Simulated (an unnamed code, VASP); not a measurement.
# Two plane-wave programs on C

The input INCAR:

```
SYSTEM = C
PREC = Accurate ; ENCUT = 520
EDIFF = 1E-7 ; ISMEAR = 0
SIGMA = 0.03 ; LREAL = .FALSE.
LASPH = .TRUE. ; NELM = 100
ALGO = Normal ; ISIF = 2
LWAVE = .FALSE. ; LCHARG = .FALSE.
GGA = PE ; IVDW = 12
NBANDS = 11
```

The input KPOINTS:

```
Automatic mesh
0
G
  18 18 18
  0 0 0
```

The input POSCAR:

```
C
1.0
    0.0000000000      2.4273129861      3.3717751301
    1.2233098103      0.0000000000      3.3717751301
    1.2233098103      2.4273129861      0.0000000000
C
2
Direct
    0.1666966007      0.8333033993      0.1666966007
    0.8333033993      0.1666966007      0.8333033993
```

Input for the unnamed code:

```yaml
crystal:
  lattice:
    - [0.0, 2.4273129861, 3.3717751301]
    - [1.2233098103, 0.0, 3.3717751301]
    - [1.2233098103, 2.4273129861, 0.0]
  atoms:
    - { symbol: C, position: [0.1666966007, 0.8333033993, 0.1666966007] }
    - { symbol: C, position: [0.8333033993, 0.1666966007, 0.8333033993] }
basis:
  ecutwfc: 520.0
kpoints:
  mp_grid: { grid: [18, 18, 18] }
hamiltonian:
  xc: pbe
  pseudopotentials: { kind: paw, paw: { folder: soft_1 } }
  dispersion: d3bj
scf:
  occupations: { method: gaussian, width: 0.03 }
output:
  forces: true
  stress: true
  eigenvalues: true
```

Change from the starting cell: volume 10.012 Å^3 an atom, stretch along b over the lengths across it, relative to the relaxed cell 1.1462.

Alike in both runs: task single point; functional PBE; dispersion D3(BJ); k mesh 18 × 18 × 18; occupations gaussian, width 0.03 eV; no spin polarisation.

|  | VASP | unnamed code |
| --- | --- | --- |
| version | VASP 6.6.1 | unnamed code |
| potentials or method | VASP PAW PBE potentials, release 64 (C) | scalar-relativistic, plane waves, PAW |
| plane-wave cutoff (eV) | 520 | 520 |
| valence electrons in the cell | 8 | 8 |

|  | VASP | unnamed code | unnamed code less VASP |
| --- | --- | --- | --- |
| gap on the k mesh at the Fermi level (eV) | 0.32 | 0.32 | -0.002 |
| least direct gap on the mesh (eV) | 0.59 | 0.58 | 0.000 |
| rms of the force components (eV/Å) | 0.370 | 0.390 | +0.0197 |

Atom by atom the forces differ by 0.020 eV/Å (rms over components).

Run times:

|  | unnamed code | VASP |
| --- | --- | --- |
| wall time | 5 s | not given |
| run on | 1 thread | 1 core |
| processor | AMD EPYC 9R45 (Zen 5) | Intel Xeon 6975P-C (Granite Rapids) |
| launch command | `dft run input.yaml --threads 1 --pin off --max-ram 2048MiB --backend cpu --events-out ev --progress --plain --runs-dir out` | `mpirun -np 1 vasp_std > vasp.out` |

Each run was timed once on a host shared with other jobs, which can slow it. A run may also have computed things that aren't shown. The unnamed code was a development build. These times show the scale of the cost.
